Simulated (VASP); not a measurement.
# InRuI2 (P4/mmm) in VASP: single point with LDA

Aim: the single point of InRuI2 with LDA.

Everything below comes from runs of VASP 6.6.1. Logs are shortened: lines on timing, memory, paths and dates and some standing lists are left out, and cuts for length are marked.

## Step 1: The cell of the first run

The structure is tetragonal, space group P4/mmm (No. 123). Conventional cell: a = 3.918 Å, b = 3.918 Å, c = 8.533 Å, α = 90.00°, β = 90.00°, γ = 90.00°. I (site symmetry 4mm) has 4 Ru at 3.33 Å and 4 In at 3.68 Å and 5 I at 3.69 to 3.92 Å within 4.4 Å. Ru (site symmetry 4/mmm) has 8 I at 3.33 Å and 4 Ru at 3.92 Å and 2 In at 4.27 Å within 4.4 Å. Within 4.8 Å of In (site symmetry 4/mmm) lie 8 I at 3.68 Å and 4 In at 3.92 Å and 2 Ru at 4.27 Å.

## Step 2: Single point, LDA

INCAR

```
SYSTEM = InRuI2
PREC     = Accurate       ! precision mode
ENCUT    = 500            ! plane-wave cutoff, eV
EDIFF    = 1E-6           ! SCF threshold, eV
ISMEAR   = -1             ! smearing method
SIGMA    = 0.1            ! smearing width, eV
LREAL    = .FALSE.        ! projectors in reciprocal space
LASPH    = .TRUE.         ! aspherical terms in the spheres
NELM     = 120            ! most SCF steps
ALGO     = Normal         ! electronic algorithm
ISIF     = 2              ! what is computed and relaxed
LWAVE    = .FALSE.        ! write WAVECAR
LCHARG   = .FALSE.        ! write CHGCAR
NBANDS   = 28             ! bands
GGA_COMPAT= .FALSE.
```

KPOINTS

```
Automatic mesh
0
G
  9 9 4
  0 0 0
```

POSCAR

```
InRuI2
1.0
    3.9181480000      0.0000000000      0.0000000000
    0.0000000000      3.9181480000      0.0000000000
    0.0000000000      0.0000000000      8.5330800000
I Ru In
2 1 1
Direct
    0.5000000000      0.5000000000      0.2162800000
    0.5000000000      0.5000000000      0.7837200000
    0.0000000000      0.0000000000      0.0000000000
    0.0000000000      0.0000000000      0.5000000000
```

Potentials or basis: VASP PAW LDA potentials, release 64 (I, Ru_pv, In_d).

The run is started by

```bash
> cat potpaw_LDA.64/I/POTCAR potpaw_LDA.64/Ru_pv/POTCAR potpaw_LDA.64/In_d/POTCAR > POTCAR
> mpirun -np 1 vasp_std > vasp.out
```

OUTCAR:

```text
SYSTEM = InRuI2
   PREC = Accurate
   ENCUT = 500
   EDIFF = 1E-6
   ISMEAR = -1
   LREAL = .FALSE.
   LASPH = .TRUE.
   NELM = 120
   ISIF = 2

 ion  position               nearest neighbor table
   1  0.500  0.500  0.216-   3 3.33   3 3.33   3 3.33   3 3.33   4 3.68   4 3.68   4 3.68   4 3.68

   2  0.500  0.500  0.784-   3 3.33   3 3.33   3 3.33   3 3.33   4 3.68   4 3.68   4 3.68   4 3.68

   3  0.000  0.000  0.000-   1 3.33   2 3.33   1 3.33   2 3.33   1 3.33   2 3.33   1 3.33   2 3.33

   4  0.000  0.000  0.500-   1 3.68   2 3.68   1 3.68   2 3.68   1 3.68   2 3.68   1 3.68   2 3.68

  LATTYP: Found a simple tetragonal cell.
 ALAT       =     3.9181480000
 C/A-ratio  =     2.1778350384

  Lattice vectors:

 A1 = (   3.9181480000,   0.0000000000,   0.0000000000)
 A2 = (   0.0000000000,   3.9181480000,   0.0000000000)
 A3 = (   0.0000000000,   0.0000000000,   8.5330800000)

Analysis of symmetry for initial positions (statically):
=====================================================================
 Subroutine PRICEL returns:
 Original cell was already a primitive cell.

 Routine SETGRP: Setting up the symmetry group for a
 simple tetragonal supercell.

 Subroutine GETGRP returns: Found 16 space group operations
 (whereof 16 operations were pure point group operations)
 out of a pool of 16 trial point group operations.

The static configuration has the point symmetry D_4h.

Analysis of symmetry for dynamics (positions and initial velocities):
=====================================================================
 Subroutine PRICEL returns:
 Original cell was already a primitive cell.

 Routine SETGRP: Setting up the symmetry group for a
 simple tetragonal supercell.

 Subroutine GETGRP returns: Found 16 space group operations
 (whereof 16 operations were pure point group operations)
 out of a pool of 16 trial point group operations.

The dynamic configuration has the point symmetry D_4h.

 Subroutine INISYM returns: Found 16 space group operations
 (whereof 16 operations are pure point group operations),
 and found     1 'primitive' translations

----------------------------------------------------------------------------------------

                                     Primitive cell

  volume of cell :     130.9989

  direct lattice vectors                    reciprocal lattice vectors
[... 89 lines left out ...]
   ENCUT  =  500.0 eV  36.75 Ry    6.06 a.u.   7.14  7.14 15.56*2*pi/ulx,y,z
   NELM   =    120;   NELMIN=  2; NELMDL= -5     # of ELM steps
   EDIFF  = 0.1E-05   stopping-criterion for ELM
   LREAL  =      F    real-space projection
   EDIFFG = 0.1E-04   stopping-criterion for IOM
   NSW    =      0    number of steps for IOM
   IBRION =     -1    ionic relax: 0-MD 1-quasi-New 2-CG
   NFREE  =      0    steps in history (QN), initial steepest desc. (CG)
   ISIF   =      2    stress and relaxation
   ISYM   =      2    0-nonsym 1-usesym 2-fastsym
   POTIM  = 0.5000    time-step for ionic-motion
   TEBEG  =    0.0;   TEEND  =   0.0 temperature during run
   PSTRESS=    0.0 pullay stress
   NELECT =      41.0000    total number of electrons
   NUPDOWN=      -1.0000    fix difference up-down
   EMIN   =  10.00;   EMAX   =-10.00  energy-range for DOS
   EFERMI =   0.00;   METHOD = LEGACY
   ISMEAR =    -1;   SIGMA  =   0.10  broadening in eV -4-tet -1-fermi 0-gaus
   EFERMI_NEDOS =   21; number of points for ismear=-14 and -15
   IALGO  =     38    algorithm
   IMIX   =      4    mixing-type and parameters
     AMIX     =   0.40;   BMIX     =  1.00
     AMIX_MAG =   1.60;   BMIX_MAG =  1.00
  volume/ion in A,a.u.               =      32.75       221.01
  Fermi-wavevector in a.u.,A,eV,Ry     =   1.111511  2.100451 16.809398  1.235456
  Thomas-Fermi vector in A             =   2.248075
   LORBIT       =      0    0 simple, 1 ext, 2 COOP (PROOUT), +10 PAW based schemes
   GGA     = CA    functional components
   LHFCALC =     F    Hartree Fock is set to
   AEXX    =    0.0000 exact exchange contribution
   IVDW    =     0    specifies the selected vdW correction
   LEPSILON=     F    determine dielectric tensor
   LRPA    =     F    only Hartree local field effects (RPA)
 non-spin polarized calculation
  energy-cutoff  :      500.00
  volume of cell :      131.00
 maximum number of plane-waves:      3352
 NGX is ok and might be reduce to    30

 number of electron      40.9999998 magnetization

 Free energy of the ion-electron system (eV)
  ---------------------------------------------------
  ext. energy  EPLUGINS =         0.00000000
  ---------------------------------------------------
  free energy    TOTEN  =       -13.94659062 eV

  energy without entropy =      -13.63676710  energy(sigma->0) =      -13.79167886

 E-fermi :   4.9555     XC(G=0):  -9.5514

 val. band max:        4.9543895946   @ k =   0.1111   0.0000   0.0000
 cond. band min:       4.9564932811   @ k =   0.4444   0.0000   0.0000
 fundamental gap:      0.0021036865
 Fermi energy:         4.9555134238

 k-point     1 :       0.0000    0.0000    0.0000
  band No.  band energies     occupation
      1     -36.5587      2.00000
      2     -36.5587      2.00000
      3     -36.5315      2.00000
      4      -9.5742      2.00000
      5      -9.5221      2.00000
      6      -9.4925      2.00000
[... 733 lines left out ...]
     27      10.0684      0.00000
     28      11.3822      0.00000

 [... further k-points ...]

------------------------ aborting loop because EDIFF is reached ----------------------------------------

  FORCE on cell =-STRESS in cart. coord.  units (eV):
  Direction    XX          YY          ZZ          XY          YZ          ZX
  --------------------------------------------------------------------------------------
  -------------------------------------------------------------------------------------
  Total       -7.6532734     -7.6532734     -6.9453702      0.0000000      0.0000000      0.0000000
  in kB      -93.6031186    -93.6031186    -84.9451314      0.0000000      0.0000000      0.0000000
  external PRESSURE =     -90.7171228 kB  Pullay stress =       0.0000000 kB

 VOLUME and BASIS-vectors are now :
 -----------------------------------------------------------------------------
  energy-cutoff  :      500.00
  volume of cell :      131.00
      direct lattice vectors                 reciprocal lattice vectors
     3.918148000  0.000000000  0.000000000     0.255222620  0.000000000  0.000000000
     0.000000000  3.918148000  0.000000000     0.000000000  0.255222620  0.000000000
     0.000000000  0.000000000  8.533080000     0.000000000  0.000000000  0.117190979

 POSITION                                       TOTAL-FORCE (eV/Angst)
 -----------------------------------------------------------------------------------
      1.95907      1.95907      1.84553         0.000000     -0.000000     -0.833794
      1.95907      1.95907      6.68755        -0.000000      0.000000      0.833794
      0.00000      0.00000      0.00000         0.000000      0.000000      0.000000
      0.00000      0.00000      4.26654         0.000000      0.000000      0.000000
 -----------------------------------------------------------------------------------
    total drift:                                0.000000      0.000000      0.000000

  FREE ENERGIE OF THE ION-ELECTRON SYSTEM (eV)
  ---------------------------------------------------
  free  energy   TOTEN  =       -13.9465906210 eV

  energy  without entropy=      -13.6367671041  energy(sigma->0) =      -13.79167886
```

stdout:

```text
POSCAR found type information on POSCAR I RuIn
 POSCAR found :  3 types and       4 ions
 scaLAPACK will be used
 LDA part: xc-table for (Slater(with rela. corr.)+CA(PZ))
 , standard interpolation
 POSCAR, INCAR and KPOINTS ok, starting setup
 FFT: planning ... GRIDC
 FFT: planning ... GRID_SOFT
 FFT: planning ... GRID
 WAVECAR not read
 entering main loop
```

Run time: 4.5 min. Hardware: 1 thread of Intel Xeon (Emerald Rapids), shared host; peak memory 0.3 GiB.

Results:

* Free energy: -13.9466 eV
* Pressure: -9.1 GPa
* Largest force: 0.834 eV/Å
* Band gap on the k mesh: zero (an odd number of electrons rules out a gap without spin polarisation)

Forces on the atoms (eV/Å):
```
I    0.000  0.000 -0.834
I    0.000  0.000  0.834
Ru   0.000  0.000  0.000
In   0.000  0.000  0.000
```

Stress tensor (GPa, compression positive):
```
-9.36  0.00  0.00
 0.00 -9.36  0.00
 0.00  0.00 -8.49
```

Caveat: the cell stands under tension; spin-orbit coupling is left out, which moves the levels of the heavy elements; an odd number of electrons without spin polarisation forces a metal; a magnetic or distorted state may lie lower.
